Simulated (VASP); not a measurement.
# Cr: single point with PBE

The system is Cr.

```xyz
4
Lattice="1.3850 -4.3675 0.0000 1.3850 4.3675 0.0000 0.0000 0.0000 3.9839" Properties=species:S:1:pos:R:3 pbc="T T T"
Cr    1.3850   -1.1472    1.9920
Cr    1.3850   -3.2203    3.9839
Cr    1.3850    1.1472    1.9920
Cr    1.3850    3.2203    0.0000
```

```yaml
Program: VASP 6.6.1
Task: single point
Functional: PBE
Potentials_or_basis: VASP PAW PBE potentials, release 64 (Cr_pv)
Cutoff: 520 eV
k_mesh: 16 × 16 × 10
Occupations: gaussian, width 0.1 eV
Spin: no spin polarisation
```

| Quantity | Value |
| --- | --- |
| Pressure | -0.2 GPa |
| Largest force | 0.015 eV/Å |
| Band gap on the k mesh | zero (bands 24 and 25 overlap by 1.31 eV) |

Forces on the atoms (eV/Å):
```
Cr   0.000 -0.015  0.000
Cr   0.000  0.015  0.000
Cr   0.000  0.015  0.000
Cr   0.000 -0.015  0.000
```

Stress tensor (GPa, compression positive):
```
-0.25  0.00  0.00
 0.00 -0.13  0.00
 0.00  0.00 -0.34
```

Levels at points of the mesh, in eV from the Fermi level:
| k point | band 22 | band 23 | band 24 | band 25 | band 26 | band 27 |
| --- | --- | --- | --- | --- | --- | --- |
| (0.00, 0.00, 0.00) | -0.43 | 0.03 | 0.20 | 0.80 | 0.84 | 1.10 |
| (0.50, 0.00, 0.00) | -1.74 | -0.20 | -0.20 | -0.16 | -0.16 | 0.87 |
| (0.50, 0.50, 0.00) | -1.07 | -0.49 | -0.27 | -0.15 | 0.95 | 1.02 |
| (0.00, 0.00, 0.50) | -0.88 | -0.20 | -0.20 | 0.18 | 0.18 | 0.37 |
| (0.50, 0.00, 0.50) | -0.39 | 0.13 | 0.13 | 0.72 | 0.72 | 1.73 |
| (0.50, 0.50, 0.50) | -0.98 | -0.49 | -0.49 | -0.08 | -0.08 | 0.30 |

Run time: 7.3 min on 1 thread of Intel(R) Xeon(R) 6975P-C (Granite Rapids) (shared host), peak memory 0.56 GiB.

Caveat: the run has no spin polarisation. Spin polarisation is off, so any magnetic state and its effect on volume and gap are missing.
